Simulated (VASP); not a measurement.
Input of a VASP 6.6.1 run:

The input INCAR:

```
SYSTEM = ZrSi7
ALGO = Normal
EDIFF = 1E-6
ENCUT = 500
GGA = PE
GGA_COMPAT = .FALSE.
ISIF = 2
ISMEAR = 0
LASPH = .TRUE.
LCHARG = .TRUE.
LELF = .TRUE.
LREAL = .FALSE.
LVHAR = .TRUE.
LWAVE = .FALSE.
NBANDS = 30
NELM = 120
PREC = Accurate
SIGMA = 0.2
```

KPOINTS

```
k-points
0
G
  3 3 3
  0 0 0
```

The input POSCAR:

```
ZrSi7
1.0
    3.8660154728      2.2320450749      2.5413941524
   -3.8660154728      2.2320450749      2.5413941524
    0.0000000000     -4.4640901468      2.5413941551
Zr Si
1 7
Direct
    0.0000000000      0.0000000000      0.0000000000
    0.3481211915      0.6518788085      0.0000000000
    0.0000000000      0.3481211915      0.6518788085
    0.6518788085      0.0000000000      0.3481211915
    0.6518788085      0.3481211915      0.0000000000
    0.0000000000      0.6518788085      0.3481211915
    0.3481211915      0.0000000000      0.6518788085
    0.5000000000      0.5000000000      0.5000000000
```

Potentials or basis: VASP PAW PBE potentials, release 64 (Zr_sv, Si).

The run is started by

```sh
$ cat potpaw_PBE.64/Zr_sv/POTCAR potpaw_PBE.64/Si/POTCAR > POTCAR
$ mpirun -np 1 vasp_std > vasp.out
```

Problem. What does it give for the band gap on the k mesh?

Solution. Zero (bands 20 and 21 overlap by 1.26 eV).

Problem. Estimate the pressure.

Solution. 0.5 GPa.

Stress tensor (GPa, compression positive):
```
0.63 0.00 0.00
0.00 0.63 0.00
0.00 0.00 0.29
```

Caveat: the k points lie up to 0.42 Å⁻¹ apart, too coarse for converged energies and pressures of a metal.

Timing: a run of the PBE single point behind this (8 atoms in its input) took 28 s of wall time on one MPI rank of Intel Xeon 8481C. The host was shared with other jobs, which can slow a run.
